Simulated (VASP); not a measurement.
# Os (Fm-3m) in VASP: single point with r2SCAN

Aim: the single point of Os with r2SCAN.

Program: VASP 6.6.1. These are calculated values, not measurements. Logs are shortened: lines on timing, memory, paths and dates and some standing lists are left out, and cuts for length are marked.

### Step 1. The cell of the first run

The structure is cubic, space group Fm-3m (No. 225). The conventional cell has a = 3.813 Å, b = 3.813 Å, c = 3.813 Å, α = 90.00°, β = 90.00°, γ = 90.00°. Os (site symmetry m-3m) has 12 Os at 2.70 Å within 3.6 Å.

This isn't the form of Os at room conditions, which is hcp.

### Step 2. Single point, r2SCAN

Input file POSCAR:

```
Os
1.0
    0.0000000000      1.9065941399      1.9065941399
    1.9065941399      0.0000000000      1.9065941399
    1.9065941399      1.9065941399      0.0000000000
Os
1
Direct
    0.0000000000      0.0000000000      0.0000000000
```

Input file INCAR.step1:

```
ALGO     = Normal         # electronic algorithm
EDIFF    = 1E-5           # SCF threshold, eV
ENCUT    = 660            # plane-wave cutoff, eV
GGA      = PE             # functional
GGA_COMPAT= False        
ISMEAR   = -1             # smearing method
LASPH    = True           # aspherical terms in the spheres
LCHARG   = False          # write CHGCAR
LREAL    = False          # projectors in reciprocal space
LWAVE    = True           # write WAVECAR
NBANDS   = 10             # bands
NELM     = 120            # most SCF steps
PREC     = Accurate       # precision mode
SIGMA    = 0.1            # smearing width, eV
```

Input file INCAR.step2:

```
ALGO     = Normal         # electronic algorithm
EDIFF    = 1E-6           # SCF threshold, eV
ENCUT    = 660            # plane-wave cutoff, eV
GGA_COMPAT= False        
ISIF     = 2              # what is computed and relaxed
ISMEAR   = -1             # smearing method
ISTART   = 1            
LASPH    = True           # aspherical terms in the spheres
LCHARG   = False          # write CHGCAR
LMIXTAU  = True         
LREAL    = False          # projectors in reciprocal space
LWAVE    = False          # write WAVECAR
METAGGA  = R2SCAN         # meta-GGA
NBANDS   = 10             # bands
NELM     = 120            # most SCF steps
PREC     = Accurate       # precision mode
SIGMA    = 0.1            # smearing width, eV
```

Input file KPOINTS:

```
k-points
0
Gamma
  18 18 18
```

Potentials or basis: VASP PAW PBE potentials, release 64 (Os).

On the command line:

```sh
cat potpaw_PBE.64/Os/POTCAR > POTCAR
cp INCAR.step1 INCAR
mpirun -np 1 vasp_std > vasp.out
cp INCAR.step2 INCAR
mpirun -np 1 vasp_std > vasp.out
```

OUTCAR:

```text
EDIFF = 1E-6
   ENCUT = 660
   ISIF = 2
   ISMEAR = -1
   ISTART = 1
   LASPH = True
   LREAL = False
   METAGGA = R2SCAN
   NELM = 120
   PREC = Accurate

 ion  position               nearest neighbor table
   1  0.000  0.000  0.000-

  LATTYP: Found a face centered cubic cell.
 ALAT       =     3.8131882798

  Lattice vectors:

 A1 = (   0.0000000000,   1.9065941399,   1.9065941399)
 A2 = (   1.9065941399,   0.0000000000,   1.9065941399)
 A3 = (   1.9065941399,   1.9065941399,   0.0000000000)

Analysis of symmetry for initial positions (statically):
=====================================================================
 Subroutine PRICEL returns:
 Original cell was already a primitive cell.

 Routine SETGRP: Setting up the symmetry group for a
 face centered cubic supercell.

 Subroutine GETGRP returns: Found 48 space group operations
 (whereof 48 operations were pure point group operations)
 out of a pool of 48 trial point group operations.

The static configuration has the point symmetry O_h .

Analysis of symmetry for dynamics (positions and initial velocities):
=====================================================================
 Subroutine PRICEL returns:
 Original cell was already a primitive cell.

 Routine SETGRP: Setting up the symmetry group for a
 face centered cubic supercell.

 Subroutine GETGRP returns: Found 48 space group operations
 (whereof 48 operations were pure point group operations)
 out of a pool of 48 trial point group operations.

The dynamic configuration has the point symmetry O_h .

 Subroutine INISYM returns: Found 48 space group operations
 (whereof 48 operations are pure point group operations),
 and found     1 'primitive' translations

----------------------------------------------------------------------------------------

                                     Primitive cell

  volume of cell :      13.8613

  direct lattice vectors                    reciprocal lattice vectors
     0.000000000  1.906594140  1.906594140    -0.262247738  0.262247738  0.262247738
     1.906594140  0.000000000  1.906594140     0.262247738 -0.262247738  0.262247738
     1.906594140  1.906594140  0.000000000     0.262247738  0.262247738 -0.262247738

  length of vectors
     2.696331291  2.696331291  2.696331291     0.454226406  0.454226406  0.454226406

  position of ions in fractional coordinates (direct lattice)
     0.000000000  0.000000000  0.000000000

  ion indices of the primitive-cell ions
   primitive index   ion index
                 1           1

----------------------------------------------------------------------------------------

 KPOINTS: k-points

Automatic generation of k-mesh.
 Grid dimensions read from file:
 generate k-points for:   18   18   18

 Generating k-lattice:

  Cartesian coordinates                     Fractional coordinates (reciprocal lattice)
    -0.014569319  0.014569319  0.014569319     0.055555556  0.000000000  0.000000000
     0.014569319 -0.014569319  0.014569319     0.000000000  0.055555556  0.000000000
     0.014569319  0.014569319 -0.014569319     0.000000000  0.000000000  0.055555556

  Length of vectors
     0.025234800  0.025234800  0.025234800

  Shift w.r.t. Gamma in fractional coordinates (k-lattice)
     0.000000000  0.000000000  0.000000000

 Subroutine IBZKPT returns following result:
 ===========================================

 Found    195 irreducible k-points:

 Following reciprocal coordinates:
            Coordinates               Weight
  0.000000  0.000000  0.000000      1.000000
  0.055556  0.000000  0.000000      8.000000
  0.111111  0.000000  0.000000      8.000000
  0.166667  0.000000  0.000000      8.000000
  0.222222  0.000000  0.000000      8.000000
  0.277778  0.000000  0.000000      8.000000
[... 16 lines left out ...]
 -0.277778  0.055556  0.000000     24.000000
 -0.222222  0.055556  0.000000     24.000000
 [... further k-points ...]
   k-points           NKPTS =    195   k-points in BZ     NKDIM =    195   number of bands    NBANDS=     10
   number of dos      NEDOS =    301   number of ions     NIONS =      1
   total plane-waves  NPLWV =  13824
   dimension x,y,z NGX =    24 NGY =   24 NGZ =   24
   dimension x,y,z NGXF=    48 NGYF=   48 NGZF=   48
   ions per type =               1
   NGX,Y,Z   is equivalent  to a cutoff of  14.80, 14.80, 14.80 a.u.
   NGXF,Y,Z  is equivalent  to a cutoff of  29.60, 29.60, 29.60 a.u.
 SYSTEM =  unknown system
   PREC   = accura    normal or accurate (medium, high low for compatibility)
   ISTART =      1    job   : 0-new  1-cont  2-samecut
   ICHARG =      0    charge: 1-file 2-atom 10-const
   ISPIN  =      1    spin polarized calculation?
   LNONCOLLINEAR =      F non collinear calculations
   LSORBIT =      F    spin-orbit coupling
   LASPH  =      T    aspherical Exc in radial PAW
   ENCUT  =  660.0 eV  48.51 Ry    6.96 a.u.   5.65  5.65  5.65*2*pi/ulx,y,z
   NELM   =    120;   NELMIN=  2; NELMDL=  0     # of ELM steps
   EDIFF  = 0.1E-05   stopping-criterion for ELM
   LREAL  =      F    real-space projection
   EDIFFG = 0.1E-04   stopping-criterion for IOM
   NSW    =      0    number of steps for IOM
   IBRION =     -1    ionic relax: 0-MD 1-quasi-New 2-CG
   NFREE  =      0    steps in history (QN), initial steepest desc. (CG)
   ISIF   =      2    stress and relaxation
   ISYM   =      2    0-nonsym 1-usesym 2-fastsym
   POTIM  = 0.5000    time-step for ionic-motion
   TEBEG  =    0.0;   TEEND  =   0.0 temperature during run
   PSTRESS=    0.0 pullay stress
   NELECT =       8.0000    total number of electrons
   NUPDOWN=      -1.0000    fix difference up-down
   EMIN   =  10.00;   EMAX   =-10.00  energy-range for DOS
   EFERMI =   0.00;   METHOD = LEGACY
   ISMEAR =    -1;   SIGMA  =   0.10  broadening in eV -4-tet -1-fermi 0-gaus
   EFERMI_NEDOS =   21; number of points for ismear=-14 and -15
   IALGO  =     38    algorithm
   IMIX   =      4    mixing-type and parameters
     AMIX     =   0.40;   BMIX     =  1.00
     AMIX_MAG =   1.60;   BMIX_MAG =  1.00
  volume/ion in A,a.u.               =      13.86        93.54
  Fermi-wavevector in a.u.,A,eV,Ry     =   1.363023  2.575740 25.277341  1.857832
  Thomas-Fermi vector in A             =   2.489462
   LORBIT       =      0    0 simple, 1 ext, 2 COOP (PROOUT), +10 PAW based schemes
   METAGGA = R2SCAN    functional components
   LHFCALC =     F    Hartree Fock is set to
   AEXX    =    0.0000 exact exchange contribution
   IVDW    =     0    specifies the selected vdW correction
   LEPSILON=     F    determine dielectric tensor
   LRPA    =     F    only Hartree local field effects (RPA)
 non-spin polarized calculation
  energy-cutoff  :      660.00
  volume of cell :       13.86
 maximum number of plane-waves:       547
   NGX = 11   NGY = 11   NGZ = 11

 number of electron       8.0000000 magnetization

 Free energy of the ion-electron system (eV)
  ---------------------------------------------------
  ext. energy  EPLUGINS =         0.00000000
  ---------------------------------------------------
  free energy    TOTEN  =       -52.86120397 eV

  energy without entropy =      -52.83692026  energy(sigma->0) =      -52.84906211

 E-fermi :   9.2545     XC(G=0): -15.4478

 val. band max:        9.2532439747   @ k =   0.2778   0.0556   0.0000
 cond. band min:       9.2696819061   @ k =   0.0556   0.0000   0.0000
 fundamental gap:      0.0164379314
 Fermi energy:         9.2544835318

 k-point     1 :       0.0000    0.0000    0.0000
  band No.  band energies     occupation
      1      -2.1174      2.00000
      2       6.1206      2.00000
      3       6.1206      2.00000
      4       6.1206      2.00000
      5       9.3217      0.67592
      6       9.3217      0.67592
      7      24.2036      0.00000
      8      30.4304      0.00000
      9      30.4304      0.00000
     10      30.4304      0.00000

 k-point     2 :       0.0556    0.0000    0.0000
  band No.  band energies     occupation
      1      -1.9638      2.00000
      2       6.0246      2.00000
      3       6.1910      2.00000
      4       6.1910      2.00000
      5       9.2697      0.92415
      6       9.2697      0.92415
      7      24.4917      0.00000
      8      29.6414      0.00000
      9      30.7022      0.00000
     10      30.7022      0.00000

 k-point     3 :       0.1111    0.0000    0.0000
  band No.  band energies     occupation
      1      -1.5203      2.00000
      2       5.7783      2.00000
      3       6.3747      2.00000
      4       6.3747      2.00000
      5       9.1548      1.46084
      6       9.1548      1.46084
      7      25.2801      0.00000
      8      28.1515      0.00000
      9      31.4943      0.00000
     10      31.4943      0.00000

 k-point     4 :       0.1667    0.0000    0.0000
  band No.  band energies     occupation
      1      -0.8453      2.00000
      2       5.4963      2.00000
      3       6.5777      2.00000
      4       6.5777      2.00000
      5       9.1033      1.63858
      6       9.1033      1.63858
      7      26.0152      0.00000
      8      26.9981      0.00000
      9      32.7425      0.00000
     10      32.7425      0.00000
[... 222 lines left out ...]
 k-point    22 :      -0.3333    0.0556    0.0000
  band No.  band energies     occupation
      1       1.2225      2.00000
      2       6.1730      2.00000
      3       6.3407      2.00000
      4       6.4486      2.00000
      5      10.2880      0.00006
      6      11.3628      0.00000
      7      21.8720      0.00000
      8      25.8661      0.00000
      9      32.2059      0.00000
     10      34.4111      0.00000

 k-point    23 :      -0.2778    0.0556    0.0000
  band No.  band energies     occupation
      1       0.9298      2.00000
      2       5.5856      2.00000
      3       6.4248      2.00000
      4       6.5671      2.00000
      5       9.5229      0.12778
      6      10.6320      0.00000
      7      23.3184      0.00000
      8      27.2843      0.00000
      9      33.4723      0.00000
     10      34.9172      0.00000

 k-point    24 :      -0.2222    0.0556    0.0000
  band No.  band energies     occupation
      1       0.3205      2.00000
      2       5.2347      2.00000
      3       6.6197      2.00000
      4       6.7417      2.00000
      5       8.9308      1.92436
      6       9.9812      0.00140
      7      24.6677      0.00000
      8      27.9192      0.00000
      9      33.4100      0.00000
     10      34.7493      0.00000

 [... further k-points ...]
[... 5 lines left out ...]
  --------------------------------------------------------------------------------------
  -------------------------------------------------------------------------------------
  Total        0.6838132      0.6838132      0.6838132      0.0000000     -0.0000000      0.0000000
  in kB       79.0393406     79.0393406     79.0393406      0.0000000     -0.0000000      0.0000000
  external PRESSURE =      79.0393406 kB  Pullay stress =       0.0000000 kB

 VOLUME and BASIS-vectors are now :
 -----------------------------------------------------------------------------
  energy-cutoff  :      660.00
  volume of cell :       13.86
      direct lattice vectors                 reciprocal lattice vectors
     0.000000000  1.906594140  1.906594140    -0.262247738  0.262247738  0.262247738
     1.906594140  0.000000000  1.906594140     0.262247738 -0.262247738  0.262247738
     1.906594140  1.906594140  0.000000000     0.262247738  0.262247738 -0.262247738

 POSITION                                       TOTAL-FORCE (eV/Angst)
 -----------------------------------------------------------------------------------
      0.00000      0.00000      0.00000         0.000000     -0.000000      0.000000
 -----------------------------------------------------------------------------------
    total drift:                                0.000000      0.000000     -0.000000

  FREE ENERGIE OF THE ION-ELECTRON SYSTEM (eV)
  ---------------------------------------------------
  free  energy   TOTEN  =       -52.8612039659 eV

  energy  without entropy=      -52.8369202566  energy(sigma->0) =      -52.84906211
```

Wall time 97 s (1 thread of Intel Xeon 8481C, shared host); peak memory 0.18 GiB.

What came out:

```yaml
Free_energy: -52.8612 eV
Pressure: 7.9 GPa
Band_gap_on_the_k_mesh: zero (bands 4 and 5 overlap by 4.03 eV)
```

Caveat: the cell stands under pressure; the PAW data sets were made with another functional, which shifts forces and pressure a little; spin-orbit coupling is left out, which moves the levels of the heavy elements.
